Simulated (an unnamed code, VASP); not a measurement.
**Two plane-wave programs on CrTeSe**

File INCAR:

```
PREC     = Accurate       # precision mode
ENCUT    = 520            # plane-wave cutoff, eV
EDIFF    = 1E-6           # SCF threshold, eV
ISMEAR   = -1             # smearing method
SIGMA    = 0.02           # smearing width, eV
LREAL    = False          # projectors in reciprocal space
LASPH    = True           # aspherical terms in the spheres
NELM     = 80             # most SCF steps
ALGO     = Normal         # electronic algorithm
ISIF     = 2              # what is computed and relaxed
LWAVE    = False          # write WAVECAR
LCHARG   = False          # write CHGCAR
LDIPOL   = True         
IDIPOL   = 3            
DIPOL    = 0.5 0.5 0.293
GGA      = PE             # functional
NBANDS   = 19             # bands
```

The input KPOINTS:

```
regular mesh
0
Gamma
  12 12 1
```

POSCAR

```
CrTeSe
1.0
    3.2174760510      0.0000000000      0.0000000000
   -1.6087380255      2.7864159962      0.0000000000
    0.0000000000      0.0000000000     30.7528300408
Cr Se Te
1 1 1
Direct
    0.3333333333      0.6666666667      0.2956279289
    0.6666666667      0.3333333333      0.3451727981
    0.6666666667      0.3333333333      0.2371672507
```

Input for the unnamed code:

```yaml
crystal:
  lattice:
    - [3.217476051, 0.0, 0.0]
    - [-1.6087380255, 2.7864159962, 0.0]
    - [0.0, 0.0, 30.7528300408]
  atoms:
    - { symbol: Cr, position: [0.3333333333, 0.6666666667, 0.2956279289] }
    - { symbol: Se, position: [0.6666666667, 0.3333333333, 0.3451727981] }
    - { symbol: Te, position: [0.6666666667, 0.3333333333, 0.2371672507] }
  periodic: [true, true, false]
kpoints:
  mp_grid: { grid: [12, 12, 1] }
  band_path:
    path: [[0.0, 0.0, 0.0], [0.5, 0.0, 0.0], [0.3333333333, 0.3333333333, 0.0]]
    npoints: 1
hamiltonian:
  xc: pbe
scf:
  occupations: { method: fermi_dirac, width: 0.02 }
  n_extra_bands: 4
output:
  forces: true
  stress: true
  eigenvalues: true
  write_density: true
  write_potential: true
  elf: true
  volumetric_format: npy
```

Change from the starting cell: hydrostatic strain -4.0%.

Alike in both runs: task single point; functional PBE; k mesh 12 × 12 × 1; occupations fermi-dirac, width 0.02 eV; no spin polarisation.

|  | VASP | unnamed code |
| --- | --- | --- |
| version | VASP 6.6.1 | unnamed code |
| potentials or method | VASP PAW PBE potentials, release 64 (Cr_pv, Se, Te) | plane waves, PAW |
| plane-wave cutoff (eV) | 520 | 420 |
| valence electrons in the cell | 24 | 46 |

```csv
,VASP,unnamed code,unnamed code less VASP
gap on the k mesh at the Fermi level (eV),0.84,0.85,+0.005
rms of the force components (eV/Å),0.145,0.142,-0.0033
```

Atom by atom the forces differ by 0.008 eV/Å (rms over components). VASP's potentials hold 24 valence electrons a cell and the unnamed code's 46, so a difference there can come from the potentials and not from the codes. The unnamed code's warnings: xc potential rough in thin density.

Spin-orbit coupling is off throughout.

How long it took:

- unnamed code: 10 s of wall time on 4 threads of an Arm Neoverse N1, started by `dft run input.yaml --threads 4 --pin off --max-ram 5529MiB --backend cpu --events-out ev --progress --plain --runs-dir out`.

Each run was timed once on a shared host, so it is rough. A run may also have computed things that aren't shown. The unnamed code was a development build.
